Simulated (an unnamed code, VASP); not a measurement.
# Two plane-wave programs on C

Contents of INCAR:

```
SYSTEM = C
ALGO = Normal
EDIFF = 1E-6
ENCUT = 600
GGA = PE
GGA_COMPAT = .False.
ISIF = 2
ISMEAR = 0
IVDW = 12
LASPH = .True.
LCHARG = .False.
LREAL = .False.
LWAVE = .False.
NBANDS = 16
NELM = 120
PREC = Accurate
SIGMA = 0.15
```

The input KPOINTS:

```
k-points
0
Gamma
  24 24 2
  0 0 0
```

The input POSCAR:

```
C
1.0
    2.5885312489      0.0000000000      0.0000000000
   -1.2942656244      2.2417338200      0.0000000000
    0.0000000000      0.0000000000     23.9222939139
C
4
Direct
    0.0000000000      0.0000000000      0.5711557753
    0.0000000000      0.0000000000      0.4288442247
    0.3333333333      0.6666666667      0.4288237756
    0.6666666667      0.3333333333      0.5711762244
```

Input for the unnamed code:

```yaml
crystal:
  lattice:
    - [2.5885312489, 0.0, 0.0]
    - [-1.2942656244, 2.24173382, 0.0]
    - [0.0, 0.0, 23.9222939139]
  atoms:
    - { symbol: C, position: [0.0, 0.0, 0.5711557753] }
    - { symbol: C, position: [0.0, 0.0, 0.4288442247] }
    - { symbol: C, position: [0.3333333333, 0.6666666667, 0.4288237756] }
    - { symbol: C, position: [0.6666666667, 0.3333333333, 0.5711762244] }
basis:
  ecutwfc: 420
kpoints:
  mp_grid: { grid: [24, 24, 2] }
hamiltonian:
  xc: pbe
  dispersion: d3bj
scf:
  occupations: { method: gaussian, width: 0.15 }
output:
  forces: true
  stress: true
  eigenvalues: true
```

Change from the starting cell: strain +0.0500 x Voigt [1, 1, 0, 0, 0, 0], atoms carried along.

Alike in both runs: task single point; functional PBE; dispersion D3(BJ); k mesh 24 × 24 × 2; occupations gaussian, width 0.15 eV; no spin polarisation.

|  | VASP | unnamed code |
| --- | --- | --- |
| version | VASP 6.6.1 | unnamed code |
| potentials or method | VASP PAW PBE potentials, release 64 (C) | scalar-relativistic, plane waves, PAW |
| plane-wave cutoff (eV) | 600 | 420 |
| valence electrons in the cell | 16 | 16 |

|  | VASP | unnamed code | unnamed code less VASP |
| --- | --- | --- | --- |
| gap on the k mesh at the Fermi level (eV) | none | none | - |
| rms of the force components (eV/Å) | 0.004 | 0.004 | 0.0000 |

Atom by atom the forces differ by 0.000 eV/Å (rms over components). A gap of «none» marks a metal or a gap that the smearing closes.

How long it took:

- unnamed code: 6.4 s of wall time on 1 thread of an Intel Xeon 6975P-C (Granite Rapids), started by `dft run input.yaml --threads 1 --pin off --max-ram 2560MiB --backend cpu --events-out ev --progress --plain --runs-dir out`.

Each run was timed once on a host shared with other jobs, which can slow it. A run may also have computed things that aren't shown. The unnamed code was a development build.
